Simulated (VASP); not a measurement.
# PdPt in VASP: single point with PBE

Aim: the single point of PdPt with PBE.

All numbers are computed with VASP 6.6.1; they aren't measurements. Logs are shortened: lines on timing, memory, paths and dates and some standing lists are left out, and cuts for length are marked.

## Step 1: The cell of the first run

The cell holds a slab with vacuum, 6 atoms: a = 2.767 Å, b = 2.767 Å, c = 26.401 Å, α = 90.00°, β = 90.00°, γ = 120.00°.

## Step 2: Single point, PBE

Input file INCAR:

```
  ALGO = Normal
  DIPOL = 0.5 0.5 0.500
  EDIFF = 1E-6
  ENCUT = 400
  GGA = PE
  GGA_COMPAT = F
  IDIPOL = 3
  ISIF = 2
  ISMEAR = -1
  LASPH = T
  LCHARG = F
  LDIPOL = T
  LREAL = F
  LWAVE = F
  NBANDS = 39
  NELM = 120
  NELMDL = -8
  PREC = Accurate
  SIGMA = 0.05
```

Input file KPOINTS:

```
k-points
0
Gamma
  11 11 1
```

Input file POSCAR:

```
PdPt
1.0
    2.7668025956      0.0000000000      0.0000000000
   -1.3834012978      2.3961213350      0.0000000000
    0.0000000000      0.0000000000     26.4009171702
Pt Pd
3 3
Direct
    0.3333333333      0.6666666667      0.2840810397
    0.0000000000      0.0000000000      0.4568162079
    0.6666666666      0.3333333333      0.6295513762
    0.6666666667      0.3333333333      0.3704486238
    0.3333333333      0.6666666667      0.5431837921
    0.0000000000      0.0000000000      0.7159189603
```

Potentials or basis: VASP PAW PBE potentials, release 64 (Pt, Pd).

On the command line:

```
$ cat potpaw_PBE.64/Pt/POTCAR potpaw_PBE.64/Pd/POTCAR > POTCAR
$ mpirun -np 1 vasp_std > vasp.out
```

OUTCAR:

```text
EDIFF = 1E-6
   ENCUT = 400
   GGA = PE
   ISIF = 2
   ISMEAR = -1
   LASPH = T
   LREAL = F
   NELM = 120
   NELMDL = -8
   PREC = Accurate

 ion  position               nearest neighbor table
   1  0.333  0.667  0.284-   4 2.78   4 2.78   4 2.78
   2  0.000  0.000  0.457-   4 2.78   4 2.78   4 2.78   5 2.78   5 2.78   5 2.78
   3  0.667  0.333  0.630-   5 2.78   6 2.78   6 2.78   5 2.78   5 2.78   6 2.78
   4  0.667  0.333  0.370-   1 2.78   2 2.78   1 2.78   2 2.78   2 2.78   1 2.78
   5  0.333  0.667  0.543-   3 2.78   3 2.78   3 2.78   2 2.78   2 2.78   2 2.78
   6  0.000  0.000  0.716-   3 2.78   3 2.78   3 2.78

  LATTYP: Found a hexagonal cell.
 ALAT       =     2.7668025956
 C/A-ratio  =     9.5420313730

  Lattice vectors:

 A1 = (   2.7668025956,   0.0000000000,   0.0000000000)
 A2 = (  -1.3834012978,   2.3961213350,   0.0000000000)
 A3 = (   0.0000000000,   0.0000000000,  26.4009171702)

Analysis of symmetry for initial positions (statically):
=====================================================================
 Subroutine PRICEL returns:
 Original cell was already a primitive cell.

 Routine SETGRP: Setting up the symmetry group for a
 hexagonal supercell.

 Subroutine GETGRP returns: Found  6 space group operations
 (whereof  6 operations were pure point group operations)
 out of a pool of 24 trial point group operations.

The static configuration has the point symmetry C_3v.

Analysis of symmetry for dynamics (positions and initial velocities):
=====================================================================
 Subroutine PRICEL returns:
 Original cell was already a primitive cell.

 Routine SETGRP: Setting up the symmetry group for a
 hexagonal supercell.

 Subroutine GETGRP returns: Found  6 space group operations
 (whereof  6 operations were pure point group operations)
 out of a pool of 24 trial point group operations.

The dynamic configuration has the point symmetry C_3v.

 Subroutine INISYM returns: Found  6 space group operations
 (whereof  6 operations are pure point group operations),
 and found     1 'primitive' translations

----------------------------------------------------------------------------------------

                                     Primitive cell

  volume of cell :     175.0274

  direct lattice vectors                    reciprocal lattice vectors
     2.766802596  0.000000000  0.000000000     0.361428026  0.208670568  0.000000000
    -1.383401298  2.396121335  0.000000000     0.000000000  0.417341136  0.000000000
     0.000000000  0.000000000 26.400917170     0.000000000  0.000000000  0.037877472

  length of vectors
     2.766802596  2.766802596 26.400917170     0.417341136  0.417341136  0.037877472

  position of ions in fractional coordinates (direct lattice)
     0.333333333  0.666666667  0.284081040
     0.000000000  0.000000000  0.456816208
     0.666666667  0.333333333  0.629551376
     0.666666667  0.333333333  0.370448624
     0.333333333  0.666666667  0.543183792
     0.000000000  0.000000000  0.715918960

  ion indices of the primitive-cell ions
   primitive index   ion index
                 1           1
                 2           2
                 3           3
                 4           4
                 5           5
                 6           6

----------------------------------------------------------------------------------------

 KPOINTS: k-points

Automatic generation of k-mesh.
 Grid dimensions read from file:
 generate k-points for:   11   11    1

 Generating k-lattice:

  Cartesian coordinates                     Fractional coordinates (reciprocal lattice)
     0.032857093  0.018970052  0.000000000     0.090909091 -0.000000000  0.000000000
     0.000000000  0.037940103  0.000000000     0.000000000  0.090909091  0.000000000
     0.000000000  0.000000000  0.037877472     0.000000000  0.000000000  1.000000000

  Length of vectors
     0.037940103  0.037940103  0.037877472

  Shift w.r.t. Gamma in fractional coordinates (k-lattice)
     0.000000000  0.000000000  0.000000000

 Subroutine IBZKPT returns following result:
 ===========================================

 Found     16 irreducible k-points:

 Following reciprocal coordinates:
            Coordinates               Weight
  0.000000  0.000000  0.000000      1.000000
  0.090909 -0.000000  0.000000      6.000000
  0.181818  0.000000  0.000000      6.000000
  0.272727 -0.000000  0.000000      6.000000
  0.363636 -0.000000  0.000000      6.000000
  0.454545 -0.000000  0.000000      6.000000
[... 8 lines left out ...]
  0.272727  0.272727  0.000000      6.000000
  0.363636  0.272727  0.000000      6.000000
   k-points           NKPTS =     16   k-points in BZ     NKDIM =     16   number of bands    NBANDS=     39
   number of dos      NEDOS =    301   number of ions     NIONS =      6
   total plane-waves  NPLWV =  58320
   dimension x,y,z NGX =    18 NGY =   18 NGZ =  180
   dimension x,y,z NGXF=    36 NGYF=   36 NGZF=  360
   ions per type =               3   3
   NGX,Y,Z   is equivalent  to a cutoff of  10.82, 10.82, 11.33 a.u.
   NGXF,Y,Z  is equivalent  to a cutoff of  21.63, 21.63, 22.67 a.u.
 SYSTEM =  unknown system
   PREC   = accura    normal or accurate (medium, high low for compatibility)
   ISTART =      0    job   : 0-new  1-cont  2-samecut
   ICHARG =      2    charge: 1-file 2-atom 10-const
   ISPIN  =      1    spin polarized calculation?
   LNONCOLLINEAR =      F non collinear calculations
   LSORBIT =      F    spin-orbit coupling
   LASPH  =      T    aspherical Exc in radial PAW
   ENCUT  =  400.0 eV  29.40 Ry    5.42 a.u.   4.51  4.51 43.05*2*pi/ulx,y,z
   NELM   =    120;   NELMIN=  2; NELMDL= -8     # of ELM steps
   EDIFF  = 0.1E-05   stopping-criterion for ELM
   LREAL  =      F    real-space projection
   EDIFFG = 0.1E-04   stopping-criterion for IOM
   NSW    =      0    number of steps for IOM
   IBRION =     -1    ionic relax: 0-MD 1-quasi-New 2-CG
   NFREE  =      0    steps in history (QN), initial steepest desc. (CG)
   ISIF   =      2    stress and relaxation
   ISYM   =      2    0-nonsym 1-usesym 2-fastsym
   POTIM  = 0.5000    time-step for ionic-motion
   TEBEG  =    0.0;   TEEND  =   0.0 temperature during run
   PSTRESS=    0.0 pullay stress
   NELECT =      60.0000    total number of electrons
   NUPDOWN=      -1.0000    fix difference up-down
   EMIN   =  10.00;   EMAX   =-10.00  energy-range for DOS
   EFERMI =   0.00;   METHOD = LEGACY
   ISMEAR =    -1;   SIGMA  =   0.05  broadening in eV -4-tet -1-fermi 0-gaus
   EFERMI_NEDOS =   21; number of points for ismear=-14 and -15
   IALGO  =     38    algorithm
   IMIX   =      4    mixing-type and parameters
     AMIX     =   0.40;   BMIX     =  1.00
     AMIX_MAG =   1.60;   BMIX_MAG =  1.00
  volume/ion in A,a.u.               =      29.17       196.86
  Fermi-wavevector in a.u.,A,eV,Ry     =   1.145750  2.165154 17.860958  1.312743
  Thomas-Fermi vector in A             =   2.282437
   LORBIT       =      0    0 simple, 1 ext, 2 COOP (PROOUT), +10 PAW based schemes
   GGA     = PE    functional components
   LHFCALC =     F    Hartree Fock is set to
   AEXX    =    0.0000 exact exchange contribution
   IVDW    =     0    specifies the selected vdW correction
   LEPSILON=     F    determine dielectric tensor
   LRPA    =     F    only Hartree local field effects (RPA)
 non-spin polarized calculation
  energy-cutoff  :      400.00
  volume of cell :      175.03
 maximum number of plane-waves:      3239
 NGX is ok and might be reduce to    18
   NGX =  9   NGY =  9   NGZ = 87

 dipolmoment           0.000000      0.000000      0.001271 electrons x Angstroem

 number of electron      59.9999988 magnetization

 dipolmoment           0.000000      0.000000     -0.018215 electrons x Angstroem

 Free energy of the ion-electron system (eV)
  ---------------------------------------------------
  ext. energy  EPLUGINS =         0.00000000
  ---------------------------------------------------
  free energy    TOTEN  =       -32.99504494 eV

  energy without entropy =      -32.87361414  energy(sigma->0) =      -32.93432954

 E-fermi :   2.6798     XC(G=0):  -7.5142

 val. band max:        2.6792481869   @ k =   0.4545  -0.0000   0.0000
 cond. band min:       2.6840302491   @ k =   0.0909  -0.0000   0.0000
 fundamental gap:      0.0047820622
 Fermi energy:         2.6798326205

 k-point     1 :       0.0000    0.0000    0.0000
  band No.  band energies     occupation
      1      -5.9482      2.00000
      2      -5.4501      2.00000
      3      -4.8020      2.00000
      4      -3.2313      2.00000
      5      -2.9946      2.00000
      6      -2.6064      2.00000
[... 31 lines left out ...]
     38       7.7697      0.00000
     39       8.2778      0.00000

 k-point     2 :       0.0909   -0.0000    0.0000
  band No.  band energies     occupation
      1      -5.6566      2.00000
      2      -5.1588      2.00000
      3      -4.5034      2.00000
      4      -3.0188      2.00000
      5      -2.7773      2.00000
      6      -2.3948      2.00000
[... 31 lines left out ...]
     38       7.9863      0.00000
     39       8.4745      0.00000

 k-point     3 :       0.1818    0.0000    0.0000
  band No.  band energies     occupation
      1      -4.8626      2.00000
      2      -4.3893      2.00000
      3      -3.7331      2.00000
      4      -2.5341      2.00000
      5      -2.2807      2.00000
      6      -1.9769      2.00000
[... 31 lines left out ...]
     38       8.6222      0.00000
     39       9.0389      0.00000

 k-point     4 :       0.2727   -0.0000    0.0000
  band No.  band energies     occupation
      1      -3.9284      2.00000
      2      -3.5937      2.00000
      3      -3.0600      2.00000
      4      -2.4373      2.00000
      5      -2.2290      2.00000
      6      -2.0485      2.00000
[... 31 lines left out ...]
     38       9.5789      0.00000
     39       9.9946      0.00000
[... 418 lines left out ...]
     38       9.5094      0.00000
     39      10.1906      0.00000

 k-point    15 :       0.2727    0.2727    0.0000
  band No.  band energies     occupation
      1      -2.4650      2.00000
      2      -2.3121      2.00000
      3      -2.1545      2.00000
      4      -2.0229      2.00000
      5      -1.9216      2.00000
      6      -1.7403      2.00000
[... 31 lines left out ...]
     38      10.2916      0.00000
     39      10.3860      0.00000

 k-point    16 :       0.3636    0.2727    0.0000
  band No.  band energies     occupation
      1      -2.3999      2.00000
      2      -2.1990      2.00000
      3      -2.0403      2.00000
      4      -1.9611      2.00000
      5      -1.8145      2.00000
      6      -1.6893      2.00000
[... 31 lines left out ...]
     38       9.9609      0.00000
     39      10.4947      0.00000

------------------------ aborting loop because EDIFF is reached ----------------------------------------

 vacuum level on the upper side and lower side of the slab       (xc-potential included)        -0.251         0.234

  FORCE on cell =-STRESS in cart. coord.  units (eV):
  Direction    XX          YY          ZZ          XY          YZ          ZX
  --------------------------------------------------------------------------------------
  -------------------------------------------------------------------------------------
  Total       -0.6405364     -0.6405364      1.4407225      0.0000000      0.0000000      0.0000000
  in kB       -5.8633852     -5.8633852     13.1881816      0.0000000      0.0000000      0.0000000
  external PRESSURE =       0.4871371 kB  Pullay stress =       0.0000000 kB

 VOLUME and BASIS-vectors are now :
 -----------------------------------------------------------------------------
  energy-cutoff  :      400.00
  volume of cell :      175.03
      direct lattice vectors                 reciprocal lattice vectors
     2.766802596  0.000000000  0.000000000     0.361428026  0.208670568  0.000000000
    -1.383401298  2.396121335  0.000000000     0.000000000  0.417341136  0.000000000
     0.000000000  0.000000000 26.400917170     0.000000000  0.000000000  0.037877472

 POSITION                                       TOTAL-FORCE (eV/Angst)
 -----------------------------------------------------------------------------------
     -0.00000      1.59741      7.50000         0.000000      0.000000     -0.229205
      0.00000      0.00000     12.06037        -0.000000      0.000000      0.012516
      1.38340      0.79871     16.62073         0.000000      0.000000     -0.139490
      1.38340      0.79871      9.78018        -0.000000      0.000000      0.144013
     -0.00000      1.59741     14.34055         0.000000      0.000000     -0.023960
      0.00000      0.00000     18.90092        -0.000000     -0.000000      0.236125
 -----------------------------------------------------------------------------------
    total drift:                               -0.000000     -0.000000     -0.000797

  FREE ENERGIE OF THE ION-ELECTRON SYSTEM (eV)
  ---------------------------------------------------
  free  energy   TOTEN  =       -32.9950449393 eV

  energy  without entropy=      -32.8736141433  energy(sigma->0) =      -32.93432954

 vacuum level on the upper side and lower side of the slab         7.854         8.354
```

Wall time 6 min (1 thread of AMD EPYC 7R43 (Zen 3), shared host); peak memory 0.21 GiB.

What came out:

```
Free energy            : -32.9950 eV
Largest force          : 0.236 eV/Å
Band gap on the k mesh : zero (band 30 reaches 3.28 eV, above the bottom of band 31 at 2.02 eV)
```

Forces in eV/Å, atoms in the order of the input:
```
Pt   0.000  0.000 -0.229
Pt   0.000  0.000  0.013
Pt   0.000  0.000 -0.139
Pd   0.000  0.000  0.144
Pd   0.000  0.000 -0.024
Pd   0.000  0.000  0.236
```

Caveat: spin-orbit coupling is left out, which moves the levels of the heavy elements.
